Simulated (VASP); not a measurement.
# Si (I4_1/amd) in VASP: single point with HSE06

Aim: the single point of Si with HSE06.

Everything below comes from runs of VASP 6.6.1. Logs are shortened: lines on timing, memory, paths and dates and some standing lists are left out, and cuts for length are marked.

### 1 The cell of the first run

The structure is tetragonal, space group I4_1/amd (No. 141). Conventional cell: a = 3.654 Å, b = 3.654 Å, c = 5.646 Å, α = 90.00°, β = 90.00°, γ = 90.00°. Within 3.1 Å of Si (site symmetry -4m2) lie 4 Si at 2.31 Å.

### 2 Single point, HSE06 (epitaxial xy strain -5.1%)

File POSCAR:

```
Si
1.0
    0.0000000000      2.5835638434      2.8231982916
    2.5835638434      0.0000000000      2.8231982916
    2.5835638434      2.5835638434      0.0000000000
Si
2
Direct
    0.2500000000      0.2500000000      0.2500000000
    0.0000000000      0.0000000000      0.0000000000
```

File INCAR.step1:

```
SYSTEM = Si
PREC = Accurate ; ENCUT = 520
EDIFF = 1E-5 ; ISMEAR = -1
SIGMA = 0.02 ; LREAL = .FALSE.
LASPH = .TRUE. ; NELM = 100
ALGO = Normal ; ISIF = 2
LWAVE = .TRUE. ; LCHARG = .FALSE.
GGA = PE ; NBANDS = 11
```

File INCAR.step2:

```
SYSTEM = Si
PREC = Accurate ; ENCUT = 520
EDIFF = 1E-6 ; ISMEAR = -1
SIGMA = 0.02 ; LREAL = .FALSE.
LASPH = .TRUE. ; NELM = 100
ALGO = Normal ; ISIF = 2
LWAVE = .FALSE. ; LCHARG = .FALSE.
GGA = PE ; LHFCALC = .TRUE.
HFSCREEN = 0.2079 ; PRECFOCK = Normal
ISTART = 1 ; NBANDS = 11
```

File KPOINTS:

```
Automatic mesh
0
G
  6 6 6
  0 0 0
```

Potentials or basis: VASP PAW PBE potentials, release 64 (Si).

Started as:

```sh
$ cat potpaw_PBE.64/Si/POTCAR > POTCAR
$ cp INCAR.step1 INCAR
$ mpirun -np 1 vasp_std > vasp.out
$ cp INCAR.step2 INCAR
$ mpirun -np 1 vasp_std > vasp.out
```

OUTCAR:

```text
SYSTEM = Si
   PREC = Accurate
   ENCUT = 520
   EDIFF = 1E-6
   ISMEAR = -1
   LREAL = .FALSE.
   LASPH = .TRUE.
   NELM = 100
   ISIF = 2
   GGA = PE
   LHFCALC = .TRUE.
   HFSCREEN = 0.2079
   PRECFOCK = Normal
   ISTART = 1

 ion  position               nearest neighbor table
   1  0.250  0.250  0.250-   2 2.31   2 2.31   2 2.31   2 2.31
   2  0.000  0.000  0.000-   1 2.31   1 2.31   1 2.31   1 2.31

  LATTYP: Found a body centered tetragonal cell.
 ALAT       =     3.6537110266
 C/A-ratio  =     1.5453867430

  Lattice vectors:

 A1 = (  -2.5835638434,   0.0000000000,   2.8231982916)
 A2 = (   2.5835638434,   0.0000000000,   2.8231982916)
 A3 = (   0.0000000000,   2.5835638434,  -2.8231982916)

Analysis of symmetry for initial positions (statically):
=====================================================================
 Subroutine PRICEL returns:
 Original cell was already a primitive cell.

 Routine SETGRP: Setting up the symmetry group for a
 body centered tetragonal supercell.

 Subroutine GETGRP returns: Found 16 space group operations
 (whereof  8 operations were pure point group operations)
 out of a pool of 16 trial point group operations.

The static configuration has the point symmetry D_2d.
 The point group associated with its full space group is D_4h.

Analysis of symmetry for dynamics (positions and initial velocities):
=====================================================================
 Subroutine PRICEL returns:
 Original cell was already a primitive cell.

 Routine SETGRP: Setting up the symmetry group for a
 body centered tetragonal supercell.

 Subroutine GETGRP returns: Found 16 space group operations
 (whereof  8 operations were pure point group operations)
 out of a pool of 16 trial point group operations.

The dynamic configuration has the point symmetry D_2d.
 The point group associated with its full space group is D_4h.

 Subroutine INISYM returns: Found 16 space group operations
 (whereof  8 operations are pure point group operations),
 and found     1 'primitive' translations

----------------------------------------------------------------------------------------

                                     Primitive cell

  volume of cell :      37.6886

  direct lattice vectors                    reciprocal lattice vectors
     0.000000000  2.583563843  2.823198292    -0.193531118  0.193531118  0.177104103
     2.583563843  0.000000000  2.823198292     0.193531118 -0.193531118  0.177104103
     2.583563843  2.583563843  0.000000000     0.193531118  0.193531118 -0.177104103

  length of vectors
     3.826911382  3.826911382  3.653711027     0.325997624  0.325997624  0.325997624

  position of ions in fractional coordinates (direct lattice)
     0.250000000  0.250000000  0.250000000
     0.000000000  0.000000000  0.000000000

  ion indices of the primitive-cell ions
   primitive index   ion index
                 1           1
                 2           2

----------------------------------------------------------------------------------------

 KPOINTS: Automatic mesh

Automatic generation of k-mesh.
 Grid dimensions read from file:
 generate k-points for:    6    6    6

 Generating k-lattice:

  Cartesian coordinates                     Fractional coordinates (reciprocal lattice)
    -0.032255186  0.032255186  0.029517350     0.166666667  0.000000000  0.000000000
     0.032255186 -0.032255186  0.029517350     0.000000000  0.166666667  0.000000000
     0.032255186  0.032255186 -0.029517350     0.000000000  0.000000000  0.166666667

  Length of vectors
     0.054332937  0.054332937  0.054332937

  Shift w.r.t. Gamma in fractional coordinates (k-lattice)
     0.000000000  0.000000000  0.000000000

 Subroutine IBZKPT returns following result:
 ===========================================

 Found     30 irreducible k-points:

 Following reciprocal coordinates:
            Coordinates               Weight
  0.000000  0.000000  0.000000      1.000000
  0.166667 -0.000000  0.000000      8.000000
  0.333333 -0.000000  0.000000      8.000000
  0.500000 -0.000000  0.000000      4.000000
  0.166667  0.166667  0.000000      2.000000
  0.333333  0.166667  0.000000      8.000000
[... 16 lines left out ...]
  0.333333  0.000000  0.333333      4.000000
  0.500000  0.000000  0.333333     16.000000
 [... further k-points ...]
   k-points           NKPTS =     30   k-points in BZ     NKDIM =    216   number of bands    NBANDS=     11
   number of dos      NEDOS =    301   number of ions     NIONS =      2
   total plane-waves  NPLWV =  21952
   dimension x,y,z NGX =    28 NGY =   28 NGZ =   28
   dimension x,y,z NGXF=    56 NGYF=   56 NGZF=   56
   ions per type =               2
   NGX,Y,Z   is equivalent  to a cutoff of  12.16, 12.16, 12.74 a.u.
   NGXF,Y,Z  is equivalent  to a cutoff of  24.33, 24.33, 25.48 a.u.
 SYSTEM =  Si
   PREC   = accura    normal or accurate (medium, high low for compatibility)
   ISTART =      1    job   : 0-new  1-cont  2-samecut
   ICHARG =      0    charge: 1-file 2-atom 10-const
   ISPIN  =      1    spin polarized calculation?
   LNONCOLLINEAR =      F non collinear calculations
   LSORBIT =      F    spin-orbit coupling
   LASPH  =      T    aspherical Exc in radial PAW
   ENCUT  =  520.0 eV  38.22 Ry    6.18 a.u.   7.12  7.12  6.79*2*pi/ulx,y,z
   NELM   =    100;   NELMIN=  2; NELMDL=  0     # of ELM steps
   EDIFF  = 0.1E-05   stopping-criterion for ELM
   LREAL  =      F    real-space projection
   EDIFFG = 0.1E-04   stopping-criterion for IOM
   NSW    =      0    number of steps for IOM
   IBRION =     -1    ionic relax: 0-MD 1-quasi-New 2-CG
   NFREE  =      0    steps in history (QN), initial steepest desc. (CG)
   ISIF   =      2    stress and relaxation
   ISYM   =      3    0-nonsym 1-usesym 2-fastsym
   POTIM  = 0.5000    time-step for ionic-motion
   TEBEG  =    0.0;   TEEND  =   0.0 temperature during run
   PSTRESS=    0.0 pullay stress
   NELECT =       8.0000    total number of electrons
   NUPDOWN=      -1.0000    fix difference up-down
   EMIN   =  10.00;   EMAX   =-10.00  energy-range for DOS
   EFERMI =   0.00;   METHOD = LEGACY
   ISMEAR =    -1;   SIGMA  =   0.02  broadening in eV -4-tet -1-fermi 0-gaus
   EFERMI_NEDOS =   21; number of points for ismear=-14 and -15
   IALGO  =     38    algorithm
   IMIX   =      1    mixing-type and parameters
     AMIX     =   0.40;   BMIX     =  1.00
     AMIX_MAG =   1.60;   BMIX_MAG =  1.00
  volume/ion in A,a.u.               =      18.84       127.17
  Fermi-wavevector in a.u.,A,eV,Ry     =   0.976566  1.845442 12.975618  0.953681
  Thomas-Fermi vector in A             =   2.107195
   LORBIT       =      0    0 simple, 1 ext, 2 COOP (PROOUT), +10 PAW based schemes
   GGA     = PE    functional components
   LHFCALC =     T    Hartree Fock is set to
   PRECFOCK=normal    Normal, Fast or Accurate (Low or Medium for compatibility)
   ENCUT4O =  -1.0   cutoff for four orbital integrals eV
   NKREDX  =     1    reduce k-point grid by
   NKREDY  =     1    reduce k-point grid by
   NKREDZ  =     1    reduce k-point grid by
   AEXX    =    0.2500 exact exchange contribution
   HFSCREEN=    0.2079 screening length (either q_TF or 0.3 A-1)
   HFSCREENC=   0.2079 screening length for correlation (either q_TF or 0.3 A-1)
   ENCUTFOCK=  -1.0 apply spherical cutoff to Coloumb kernel
   IVDW    =     0    specifies the selected vdW correction
   LEPSILON=     F    determine dielectric tensor
   LRPA    =     F    only Hartree local field effects (RPA)
 non-spin polarized calculation
  energy-cutoff  :      520.00
  volume of cell :       37.69
 maximum number of plane-waves:      1034
  NGX = 24; NGY = 24; NGZ = 24

 number of electron       8.0000000 magnetization

 Free energy of the ion-electron system (eV)
  ---------------------------------------------------
  ext. energy  EPLUGINS =         0.00000000
  ---------------------------------------------------
  free energy    TOTEN  =       -12.40926506 eV

  energy without entropy =      -12.40926506  energy(sigma->0) =      -12.40926506

 E-fermi :   6.7019     XC(G=0):  -8.0405

 val. band max:        6.3779574353   @ k =   0.0000   0.0000   0.0000
 cond. band min:       7.0439956110   @ k =   0.5000   0.0000   0.5000
 fundamental gap:      0.6660381757
 Fermi energy:         6.7018525036

 k-point     1 :       0.0000    0.0000    0.0000
  band No.  band energies     occupation
      1      -7.6344      2.00000
      2       5.6178      2.00000
      3       6.3780      2.00000
      4       6.3780      2.00000
      5       9.4147      0.00000
      6       9.4147      0.00000
      7       9.7067      0.00000
      8      11.0416      0.00000
      9      14.0283      0.00000
     10      15.1901      0.00000
     11      15.8813      0.00000

 k-point     2 :       0.1667   -0.0000    0.0000
  band No.  band energies     occupation
      1      -7.2114      2.00000
      2       3.4834      2.00000
      3       5.3139      2.00000
      4       5.9561      2.00000
      5       9.2359      0.00000
      6      10.1922      0.00000
      7      10.3694      0.00000
      8      12.8837      0.00000
      9      13.8325      0.00000
     10      14.8292      0.00000
     11      16.4517      0.00000

 k-point     3 :       0.3333   -0.0000    0.0000
  band No.  band energies     occupation
      1      -6.0128      2.00000
      2       0.0463      2.00000
      3       4.5318      2.00000
      4       5.4456      2.00000
      5       8.5064      0.00000
      6      10.4324      0.00000
      7      10.7950      0.00000
      8      15.1670      0.00000
      9      15.2078      0.00000
     10      15.2706      0.00000
     11      17.1286      0.00000
[... 267 lines left out ...]
 k-point    23 :       0.3333    0.0000    0.3333
  band No.  band energies     occupation
      1      -5.2944      2.00000
      2       0.8108      2.00000
      3       3.0527      2.00000
      4       3.1823      2.00000
      5       7.0755      0.00000
      6       8.6286      0.00000
      7      13.7741      0.00000
      8      15.7516      0.00000
      9      16.2849      0.00000
     10      18.7939      0.00000
     11      20.8162      0.00000

 k-point    24 :       0.5000    0.0000    0.3333
  band No.  band energies     occupation
      1      -3.8877      2.00000
      2      -1.1344      2.00000
      3       1.8716      2.00000
      4       2.9297      2.00000
      5       7.4598      0.00000
      6       9.2276      0.00000
      7      13.8736      0.00000
      8      16.0415      0.00000
      9      17.3667      0.00000
     10      19.3812      0.00000
     11      19.6254      0.00000

 [... further k-points ...]

------------------------ aborting loop because EDIFF is reached ----------------------------------------

  FORCE on cell =-STRESS in cart. coord.  units (eV):
  Direction    XX          YY          ZZ          XY          YZ          ZX
  --------------------------------------------------------------------------------------
  -------------------------------------------------------------------------------------
  Total        2.4401113      2.4401113     -0.1372702      0.0000000      0.0000000      0.0000000
  in kB      103.7314510    103.7314510     -5.8354876      0.0000000      0.0000000      0.0000000
  external PRESSURE =      67.2091382 kB  Pullay stress =       0.0000000 kB

 VOLUME and BASIS-vectors are now :
 -----------------------------------------------------------------------------
  energy-cutoff  :      520.00
  volume of cell :       37.69
      direct lattice vectors                 reciprocal lattice vectors
     0.000000000  2.583563843  2.823198292    -0.193531118  0.193531118  0.177104103
     2.583563843  0.000000000  2.823198292     0.193531118 -0.193531118  0.177104103
     2.583563843  2.583563843  0.000000000     0.193531118  0.193531118 -0.177104103

 POSITION                                       TOTAL-FORCE (eV/Angst)
 -----------------------------------------------------------------------------------
      1.29178      1.29178      1.41160         0.000000      0.000000     -0.000000
      0.00000      0.00000      0.00000        -0.000000     -0.000000      0.000000
 -----------------------------------------------------------------------------------
    total drift:                               -0.000000     -0.000000      0.000000

  FREE ENERGIE OF THE ION-ELECTRON SYSTEM (eV)
  ---------------------------------------------------
  free  energy   TOTEN  =       -12.4092650637 eV

  energy  without entropy=      -12.4092650625  energy(sigma->0) =      -12.40926506
```

It took 33 min on 1 thread of Intel Xeon Platinum 8259CL at 2.50GHz (Skylake/Cascade Lake), shared host; peak memory 0.27 GiB.

What came out:

* Free energy: -12.4093 eV
* Pressure: 6.7 GPa
* Band gap on the k mesh: 0.67 eV (least direct gap 2.93 eV)

Levels at points of the mesh, in eV from the valence-band top:
| k point | band 1 | band 2 | band 3 | band 4 | band 5 | band 6 | band 7 | band 8 | band 9 |
| --- | --- | --- | --- | --- | --- | --- | --- | --- | --- |
| (0.00, 0.00, 0.00) | -14.01 | -0.76 | 0.00 | 0.00 | 3.04 | 3.04 | 3.33 | 4.66 | 7.65 |
| (0.50, 0.00, 0.00) | -11.23 | -8.29 | -2.13 | -1.11 | 1.83 | 3.87 | 4.27 | 8.53 | 11.28 |
| (0.50, 0.50, 0.00) | -9.55 | -9.55 | -3.04 | -3.04 | 1.43 | 1.43 | 11.88 | 11.88 | 11.94 |
| (0.50, 0.00, 0.50) | -8.93 | -8.93 | -3.80 | -3.80 | 0.67 | 0.67 | 10.68 | 10.68 | 12.87 |

Caveat: the cell differs from its parent crystal (epitaxial xy strain -5.1%); the stress differs along the axes, from -1 to 10 GPa; the PAW data sets were made with another functional, which shifts forces and pressure a little.
